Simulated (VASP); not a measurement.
Input of a VASP 6.6.1 run:

Contents of INCAR:

```
SYSTEM = Cr5Ru
PREC = Accurate
ENCUT = 600
EDIFF = 1E-7
ISMEAR = -1
SIGMA = 0.1
LREAL = .False.
LASPH = .True.
NELM = 80
ALGO = Normal
ISIF = 3
LWAVE = .False.
LCHARG = .False.
GGA = PE
IBRION = 2
NSW = 60
EDIFFG = -0.01
```

KPOINTS

```
Automatic mesh
0
Gamma
  5 5 5
  0 0 0
```

The input POSCAR:

```
Cr5Ru
1.0
    0.0000000000      3.2395120000      3.2395120000
    3.2395120000      0.0000000000      3.2395120000
    3.2395120000      3.2395120000      0.0000000000
Cr Ru
5 1
Direct
    0.6250000000      0.6250000000      0.6250000000
    0.1250000000      0.6250000000      0.6250000000
    0.6250000000      0.6250000000      0.1250000000
    0.6250000000      0.1250000000      0.6250000000
    0.2500000000      0.2500000000      0.2500000000
    0.0000000000      0.0000000000      0.0000000000
```

Potentials or basis: VASP PAW PBE potentials, release 64 (Cr_pv, Ru_pv).

The run is started by

```bash
$ cat potpaw_PBE.64/Cr_pv/POTCAR potpaw_PBE.64/Ru_pv/POTCAR > POTCAR
$ mpirun -np 1 vasp_std > vasp.out
```

Question: What does it give for the relaxed volume?

Answer: 12.21 Å³/atom.

Question: Estimate the space group after relaxing (to 0.1 Å).

Answer: F-43m (No. 216).

Final structure:
```
Cr Ru
1.0
     0.00000    3.32141    3.32141
     3.32141    0.00000    3.32141
     3.32141    3.32141    0.00000
Cr Ru
5 1
Direct
  0.62389 0.62389 0.62389
  0.12834 0.62389 0.62389
  0.62389 0.62389 0.12834
  0.62389 0.12834 0.62389
  0.25000 0.25000 0.25000
  0.00000 0.00000 0.00000
```

Caveat: the run has no spin polarisation. Spin polarisation is off, so any magnetic state and its effect on volume and gap are missing.

The PBE cell relaxation behind this (6 atoms in its input) took 7.1 min of wall time on one MPI rank of Intel Xeon Platinum 8259CL (Skylake/Cascade Lake). The host was shared, so the time is rough.
